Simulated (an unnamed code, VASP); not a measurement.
## One calculation of Ag, two programs

```
Ag
1.0
     0.00000    2.00462    2.00462
     2.00462    0.00000    2.00462
     2.00462    2.00462    0.00000
Ag
1
Direct
  0.00000 0.00000 0.00000
```

Alike in both runs: functional LDA; k mesh 8 × 8 × 8; occupations gaussian, width 0.1 eV; no spin polarisation.

The unnamed code relaxed the structure, and its values are those at the end. VASP's run is a single point on that final structure, the one shown.

|  | VASP | unnamed code |
| --- | --- | --- |
| version | VASP 6.6.1 | unnamed code |
| potentials or method | VASP PAW LDA potentials, release 64 (Ag) | scalar-relativistic, plane waves, PAW |
| plane-wave cutoff (eV) | 520 | 420 |
| valence electrons in the cell | 11 | 19 |

The unnamed code gave:

* gap on the k mesh at the Fermi level (eV): none
* pressure (GPa): 0.0

Problem. What did VASP give for the same quantities?

Solution. gap on the k mesh at the Fermi level (eV): none; pressure (GPa): 0.1.

The unnamed code warns that its potentials were made for another functional, while VASP's fit it. LDA's correlation is that of Perdew and Zunger in VASP and of Perdew and Wang (1992) in the unnamed code. A gap of «none» marks a metal or a gap that the smearing closes. VASP's potentials hold 11 valence electrons a cell and the unnamed code's 19, so a difference there can come from the potentials and not from the codes.

Cost of the runs:

- unnamed code: 0.99 s of wall time on 4 threads of an Arm Neoverse V2, started by `dft run input.yaml --threads 4 --pin off --max-ram 10240MiB --backend cpu --events-out ev --progress --plain --runs-dir out`.

Each run was timed once on a shared host, so it is rough. The unnamed code's time covers its whole relaxation, of 5 steps. The unnamed code was a development build. These times show the scale of the cost.
